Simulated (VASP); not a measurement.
The system is LaAl3N2.

```
La Al N
1.0
     3.99740    0.00000    0.00000
    -1.99870    3.46185    0.00000
     0.00000    0.00000    7.33723
La Al N
1 3 2
Direct
  0.33333 0.66667 0.50000
  0.66667 0.33333 0.50000
  0.66667 0.33333 0.00000
  0.00000 0.00000 0.50000
  0.66667 0.33333 0.24847
  0.66667 0.33333 0.75153
```

The cell was generated, and may not be a known phase.

```yaml
Program: VASP 6.6.1
Task: relaxation of cell and atoms
Functional: PBE
Potentials_or_basis: VASP PAW PBE potentials, release 64 (La, Al, N)
Cutoff: 600 eV
k_mesh: 5 × 5 × 2
Occupations: gaussian, width 0.2 eV
Spin: no spin polarisation
```

At the start: pressure 43.7 GPa; volume 16.92 Å³/atom.

Problem. How do energy, volume and symmetry change on relaxing?

Solution. Over 9 steps the energy falls by 1687.3 meV/atom and the volume is 27.60 Å³/atom (+63.1 %); space group P-6m2 (No. 187, to 0.1 Å) before and after.

The path:
```
step  energy change (eV)  largest force (eV/Å)  pressure (GPa)  volume (Å³)
   1              0.0000                1.0957           43.66       101.54
   2             -9.8724                2.0695           -1.04       177.76
   3            -10.0404                0.7744            2.22       157.89
   4            -10.0903                1.2047            0.86       164.75
   5            -10.0904                1.1169            1.11       163.38
   6            -10.0582                1.3405           -1.02       167.40
   7            -10.1204                0.0246            0.15       164.96
   8            -10.1204                0.0446            0.16       164.93
   9            -10.1235                0.0436            0.19       165.60
```

Final structure:
```xyz
6
Lattice="5.2185 0.0000 0.0000 -2.6092 4.5193 0.0000 0.0000 0.0000 7.0217" Properties=species:S:1:pos:R:3 pbc="T T T"
La    0.0000    3.0129    3.5109
Al    2.6092    1.5065    3.5109
Al    2.6092    1.5065    0.0000
Al   -2.6092    4.5193    3.5109
N     2.6092    1.5065    1.7274
N     2.6092    1.5065    5.2943
```

Caveat: the k points lie up to 0.45 Å⁻¹ apart in the final cell, too coarse for converged energies and pressures of a metal; the volume moved by over 15 % at a fixed basis, so the end points are rough; the relaxation stopped at a loose force limit of 0.08 eV/Å, so its end isn't a converged minimum.

Time and hardware: the PBE cell relaxation behind this (6 atoms in its input) took 6.1 min of wall time on one MPI rank of Intel Xeon 8481C. The command was `mpirun -np 1 vasp_std > vasp.out`. The host was shared with other jobs.
